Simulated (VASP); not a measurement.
Wanted: the native input for a VASP 6.6.1 run.

```
Task                   : relaxation of cell and atoms
Functional             : PBE
Potentials or basis    : VASP PAW PBE potentials, release 64 (In_d, Cu, O)
Cutoff                 : 600 eV
k mesh                 : 3 × 3 × 3
Occupations            : gaussian, width 0.15 eV
Spin                   : collinear spin
Starting moments       : [0.0, 1.0, 1.0, 1.0, 0.0, 0.0, 0.0] μB
Dipole correction      : no
Further INCAR settings : ALGO = Normal; EDIFF = 1e-07; IBRION = 2; EDIFFG = -0.08; NSW = 36; ISIF = 3
```

The structure of InCu3O3 lies in POSCAR:

```
InCu3O3
1.0
    4.8380114300      0.0000000000      0.0000000000
   -2.4190057100      4.1898408000      0.0000000000
    0.0000000000      0.0000000000      4.6509434400
In Cu O
1 3 3
Direct
    0.0000000000      0.0000000000      0.5000000000
    0.4887455600      0.5112544400      0.0000000000
    0.4887455600      0.9774911200      0.0000000000
    0.0225088800      0.5112544400      0.0000000000
    0.3333333300      0.6666666700      0.5000000000
    0.6666666700      0.3333333300      0.8638855600
    0.6666666700      0.3333333300      0.1361144400
```

The cell was generated, and may not be a known phase.

The input as run:

INCAR

```
SYSTEM = InCu3O3
PREC     = Accurate       ! precision mode
ENCUT    = 600            ! plane-wave cutoff, eV
EDIFF    = 1E-7           ! SCF threshold, eV
ISMEAR   = 0              ! smearing method
SIGMA    = 0.15           ! smearing width, eV
LREAL    = .FALSE.        ! projectors in reciprocal space
LASPH    = .TRUE.         ! aspherical terms in the spheres
NELM     = 200            ! most SCF steps
ALGO     = Normal         ! electronic algorithm
ISIF     = 3              ! what is computed and relaxed
LWAVE    = .FALSE.        ! write WAVECAR
LCHARG   = .FALSE.        ! write CHGCAR
ISPIN    = 2              ! spin polarisation
MAGMOM   = 0 1 1 1 0 0 0  ! initial moments
LORBIT   = 11             ! projections on sites
LMAXMIX  = 4              ! l up to which the mixer works
GGA      = PE             ! functional
IBRION   = 2              ! ionic algorithm
NSW      = 36             ! ionic steps
EDIFFG   = -0.08          ! ionic threshold
GGA_COMPAT= .FALSE.      
NELMIN   = 4
```

KPOINTS

```
Automatic mesh
0
G
  3 3 3
  0 0 0
```

Potentials or basis: VASP PAW PBE potentials, release 64 (In_d, Cu, O).

Run with:

```bash
$ cat potpaw_PBE.64/In_d/POTCAR potpaw_PBE.64/Cu/POTCAR potpaw_PBE.64/O/POTCAR > POTCAR
$ mpirun -np 1 vasp_std > vasp.out
```

Results of the run:

```json
{
 "Relaxed volume": "13.57 Å³/atom",
 "Relaxed cell": "a = 5.525 Å, b = 5.525 Å, c = 3.593 Å, α = 90.00°, β = 90.00°, γ = 120.00°",
 "Space group after relaxing (to 0.1 Å)": "P-6m2 (No. 187)",
 "Pressure after relaxing": "-0.3 GPa",
 "Largest force after relaxing": "0.072 eV/Å",
 "Band gap on the k mesh": "0.47 eV (least direct gap 0.52 eV)",
 "Net moment": "0.00 μB per cell",
 "Valence electrons inside the program's atomic spheres": "In 11.20; Cu 9.85; O 4.81, 4.93 (each value once)"
}
```

Caveat: the k points lie up to 0.58 Å⁻¹ apart in the final cell; semilocal functionals underestimate gaps, and a narrow one can read as zero; a cell axis changed by over 15 % at a fixed basis, so the end point is rough; spin-orbit coupling is left out, which moves the levels of the heavy elements; the relaxation stopped at a loose force limit of 0.08 eV/Å, so its end isn't a converged minimum.

Run time: 73 min on 1 thread of Oxide Virtual Turin-like Processor (shared host), peak memory 0.29 GiB.
